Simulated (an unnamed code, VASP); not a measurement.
# W in VASP and in the unnamed code

```xyz
1
Lattice="-1.5919 1.5919 1.5919 1.5919 -1.5919 1.5919 1.5919 1.5919 -1.5919" Properties=species:S:1:pos:R:3 pbc="T T T"
W     0.0000    0.0000    0.0000
```

Alike in both runs: functional PBE; k mesh 18 × 18 × 18; occupations gaussian, width 0.1 eV; no spin polarisation.

The unnamed code relaxed the structure, and its values are those at the end. VASP's run is a single point on that final structure, the one shown.

|  | VASP | unnamed code |
| --- | --- | --- |
| version | VASP 6.6.1 | unnamed code |
| potentials or method | VASP PAW PBE potentials, release 64 (W_sv) | scalar-relativistic, plane waves, PAW |
| plane-wave cutoff (eV) | 500 | 420 |
| valence electrons in the cell | 14 | 14 |

```csv
,VASP,unnamed code,unnamed code less VASP
gap on the k mesh at the Fermi level (eV),none,none,-
pressure (GPa),0.4,0.0,-0.43
```

A gap of «none» marks a metal or a gap that the smearing closes.

Spin-orbit coupling is off throughout.

Time and hardware:

- unnamed code: 4.1 s of wall time on 2 threads of an Intel Xeon Platinum 8375C (Ice Lake), started by `dft run input.yaml --threads 2 --pin off --max-ram 5120MiB --backend cpu --events-out ev --progress --plain --runs-dir out`.

Each time is that of a single run on a host shared with other jobs, which can slow it. The unnamed code's time covers its whole relaxation, of 4 steps. The unnamed code was a development build.
